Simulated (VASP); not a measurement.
A run of VASP 6.6.1:

INCAR

```
SYSTEM = Si5N
ALGO = Normal
EDIFF = 1E-6
ENCUT = 600
GGA = PE
GGA_COMPAT = .FALSE.
ISIF = 2
ISMEAR = 0
LASPH = .TRUE.
LCHARG = .FALSE.
LREAL = .FALSE.
LWAVE = .FALSE.
NBANDS = 22
NELM = 120
PREC = Accurate
SIGMA = 0.2
```

Contents of KPOINTS:

```
k-points
0
G
  3 4 4
  0 0 0
```

The input POSCAR:

```
Si5N
1.0
    3.8533576011      0.0000000000      0.0000000000
    0.0000000000      3.2119674405      3.6586949568
    0.0000000000     -3.2119674405      3.6586949568
Si N
5 1
Direct
    0.0000000000      0.8775061146      0.5091559755
    0.0000000000      0.5091559755      0.8775061146
    0.5000000000      0.2053465597      0.6815353386
    0.5000000000      0.6815353386      0.2053465597
    0.0000000000      0.9960215340      0.9960215340
    0.5000000000      0.3425466275      0.3425466275
```

Potentials or basis: VASP PAW PBE potentials, release 64 (Si, N).

The run is started by

```console
$ cat potpaw_PBE.64/Si/POTCAR potpaw_PBE.64/N/POTCAR > POTCAR
$ mpirun -np 1 vasp_std > vasp.out
```

Hardware: 1 thread of Intel Xeon 8481C, with other jobs on the host.

**Question.** Estimate the wall time of this run.

**Answer.** Wall time 26 s on 1 thread of Intel Xeon 8481C (shared host), peak memory 0.22 GiB. Counts: scf iterations 14, k points 14.
